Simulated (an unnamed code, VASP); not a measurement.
**LiYHg: VASP beside the unnamed code**

Contents of INCAR:

```
PREC = Accurate ; ENCUT = 600
EDIFF = 1E-7 ; ISMEAR = 0
SIGMA = 0.1 ; LREAL = F
LASPH = T ; NELM = 80
ALGO = Normal ; ISIF = 3
LWAVE = F ; LCHARG = F
GGA = PE ; IBRION = 2
NSW = 90 ; EDIFFG = -0.04
```

Contents of KPOINTS:

```
regular mesh
0
Gamma
  4 4 4
```

POSCAR

```
LiYHg
1.0
    3.9129880500      0.0000000000      0.0000000000
    0.0000000000      3.9129880500      0.0000000000
    0.0000000000      0.0000000000      3.9691185900
Li Y Hg
1 1 1
Direct
    0.5000000000      0.5000000000      0.5000000000
    0.0000000000      0.0000000000      0.0000000000
    0.5000000000      0.5000000000      0.0000000000
```

Input for the unnamed code:

```yaml
crystal:
  lattice:
    - [3.91298805, 0.0, 0.0]
    - [0.0, 3.91298805, 0.0]
    - [0.0, 0.0, 3.96911859]
  atoms:
    - { symbol: Li, position: [0.5, 0.5, 0.5] }
    - { symbol: "Y", position: [0.0, 0.0, 0.0] }
    - { symbol: Hg, position: [0.5, 0.5, 0.0] }
basis:
  ecutwfc: 420
kpoints:
  mp_grid: { grid: [4, 4, 4] }
hamiltonian:
  xc: pbe
scf:
  occupations: { method: gaussian, width: 0.1 }
  lower_state_search: "off"
output:
  forces: true
  stress: true
  eigenvalues: true
relax:
  adjacent_minimum: "off"
  f_tol: 0.04
  max_steps: 70
  cell: { stress_tol: 0.4 }
```

Change from the starting cell: species swapped into the YCoC type (P4/mmm, No. 123).

Alike in both runs: task relaxation of cell and atoms; functional PBE; k mesh 4 × 4 × 4; occupations gaussian, width 0.1 eV; no spin polarisation.

|  | VASP | unnamed code |
| --- | --- | --- |
| version | VASP 6.6.1 | unnamed code |
| potentials or method | VASP PAW PBE potentials, release 64 (Li_sv, Y_sv, Hg), cutoff 600 eV | scalar-relativistic, plane waves, PAW |
| valence electrons in the cell | 26 | 34 |

|  | VASP | unnamed code | unnamed code less VASP |
| --- | --- | --- | --- |
| gap on the k mesh at the Fermi level, each at its own relaxed structure (eV) | none | none | - |
| relaxed volume (Å³/atom) | 30.61 | 30.96 | +0.359 |
| relaxed length of the cell vector where the two differ most in proportion (Å) | 5.118 | 5.176 | +0.0579 |

A gap of «none» marks a metal or a gap that the smearing closes. VASP's potentials hold 26 valence electrons a cell and the unnamed code's 34, so a difference there can come from the potentials and not from the codes.

The k mesh is coarse, so the values compare programs but aren't converged. Neither program's run includes spin-orbit coupling. Noted on VASP's run: the cutoff is under 1.25 times that of the potentials, so the pressure is a little rough; the volume moved by over 15 %.

How long it took:

|  | VASP | unnamed code |
| --- | --- | --- |
| wall time | not given | 36 s |
| run on | 1 core | 1 thread |
| processor | AMD EPYC 7R13 | Arm Neoverse N1 |
| launch command | `mpirun -np 1 vasp_std > vasp.out` | `dft run input.yaml --threads 1 --pin off --max-ram 2048MiB --backend cpu --events-out ev --progress --plain --runs-dir out` |

Each run was timed once on a host shared with other jobs, which can slow it. The unnamed code's time covers its whole relaxation, of 11 steps. The unnamed code was a development build. These times show the scale of the cost.
